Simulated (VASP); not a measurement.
# HC18Cl: single point with PBE

The system is HC18Cl, a slab with vacuum.

```
CELL_PARAMETERS angstrom
7.39800 0.00000 0.00000
-3.69900 6.40686 0.00000
0.00000 0.00000 13.00000
ATOMIC_POSITIONS crystal
C 0.99703 0.00372 0.07321
C 0.21984 0.11676 0.07339
C 0.99714 0.33717 0.07306
C 0.21985 0.45042 0.07317
C 0.99725 0.67049 0.07315
C 0.21993 0.78357 0.07314
C 0.33058 0.00374 0.07318
C 0.55329 0.11691 0.07307
C 0.33059 0.33728 0.07346
C 0.55345 0.45036 0.07321
C 0.33059 0.67063 0.07313
C 0.55331 0.78367 0.07316
C 0.66388 0.00387 0.07311
C 0.88653 0.11691 0.07309
C 0.66393 0.33719 0.07308
C 0.88660 0.45027 0.07308
C 0.66394 0.67058 0.07317
C 0.88662 0.78354 0.07316
Cl 0.30611 0.28119 0.36857
H 0.30466 0.27853 0.26901
```

```json
{
  "Program": "VASP 6.6.1",
  "Task": "single point",
  "Functional": "PBE",
  "Potentials or basis": "VASP PAW PBE potentials, release 64 (C, Cl, H)",
  "Cutoff": "520 eV",
  "k mesh": "2 × 2 × 1",
  "Occupations": "gaussian, width 0.02 eV",
  "Spin": "no spin polarisation",
  "Dipole correction": "no",
  "Further INCAR settings": "LREAL = Auto; ALGO = Normal; EDIFF = 1e-06; NBANDS = 56"
}
```

* Largest force: 0.150 eV/Å
* Band gap on the k mesh: 0.15 eV

Forces in eV/Å, atoms in the order of the input:
```
C   -0.001  0.013  0.002
C    0.001 -0.016 -0.001
C   -0.006  0.004  0.002
C    0.019 -0.012  0.000
C   -0.007  0.012  0.000
C   -0.002 -0.006 -0.001
C   -0.016  0.005 -0.002
C    0.005  0.003  0.005
C   -0.014  0.011  0.001
C    0.010  0.002 -0.001
C   -0.007 -0.001  0.001
C    0.009 -0.014  0.005
C   -0.001  0.010  0.000
C    0.011 -0.007  0.000
C   -0.007  0.004  0.001
C    0.008  0.003 -0.005
C   -0.013  0.001 -0.004
C    0.011 -0.008  0.001
Cl  -0.001 -0.003 -0.150
H    0.000  0.001  0.147
```

Levels at points of the mesh, in eV from the valence-band top:
| k point | band 37 | band 38 | band 39 | band 40 | band 41 | band 42 | band 43 | band 44 |
| --- | --- | --- | --- | --- | --- | --- | --- | --- |
| (0.00, 0.00, 0.00) | -3.15 | -2.79 | -0.03 | 0.00 | 0.15 | 0.16 | 3.21 | 4.32 |
| (0.50, 0.00, 0.00) | -2.61 | -2.54 | -2.52 | -2.31 | 1.78 | 2.46 | 2.51 | 2.66 |
| (0.00, 0.50, 0.00) | -2.59 | -2.58 | -2.56 | -2.20 | 1.60 | 2.56 | 2.59 | 2.62 |
| (0.50, 0.50, 0.00) | -2.59 | -2.55 | -2.53 | -2.35 | 1.85 | 2.48 | 2.53 | 2.63 |

Run time: 5.5 min on 1 thread of Intel(R) Xeon(R) Platinum 8375C CPU @ 2.90GHz (Ice Lake), with other jobs on the host, peak memory 0.64 GiB.

Caveat: the k points lie up to 0.49 Å⁻¹ apart; there is no dipole correction, which matters where the two faces differ.
